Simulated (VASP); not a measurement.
Runs of VASP 6.6.1 on Tl. The structure is that of space group I4/mmm (No. 139), or close to it. The cells are those of the table. 

```csv
cell,further INCAR settings,gap on the mesh (eV),pressure (GPa)
"a = 3.388 Å, angles 114.7, 114.7, 99.4°, 1 atom",ALGO = Fast; EDIFF = 1e-06; NBANDS = 12,none,(a)
"a = 3.406 Å, angles 103.5, 103.5, 122.2°, 1 atom",ALGO = Fast; EDIFF = 1e-06; NBANDS = 12,none,(b)
"a = 3.445 Å, angles 101.5, 101.5, 126.9°, 1 atom",ALGO = Fast; EDIFF = 1e-06; NBANDS = 12,none,1.8
"a = 3.416 Å, angles 117.3, 117.3, 94.8°, 1 atom",ALGO = Fast; EDIFF = 1e-06; NBANDS = 12,none,0.0
"a = 3.381 Å, angles 105.4, 105.4, 118.0°, 1 atom",ALGO = Fast; EDIFF = 1e-07; NBANDS = 12,none,0.4
```

Alike in all rows: task single point; level PBE+D3(BJ); potentials or basis VASP PAW PBE potentials, release 64 (Tl_d); no spin polarisation; k mesh 20 × 20 × 20; cutoff (eV) 520; smearing gaussian 0.15 eV.

Question: Estimate the missing entries.

Answer: (a) 0.2; (b) 0.8.

Caveats: spin-orbit coupling is left out, which moves the levels of the heavy elements; the stress differs along the axes, from -0 to 6 GPa (at least some runs).

A k mesh can miss the band edges, and the runs leave out spin-orbit coupling on Tl.

A gap of «none» marks levels without a gap at the run's occupations.

Time and hardware: 5 timed runs behind this (PBE+D3(BJ) single point) took 84 to 92 s of wall time each (median 84 s), on one MPI rank of Intel Xeon 6975P-C (Granite Rapids). Launch command: `mpirun -np 1 vasp_std > vasp.out`. The hosts were shared with other jobs.
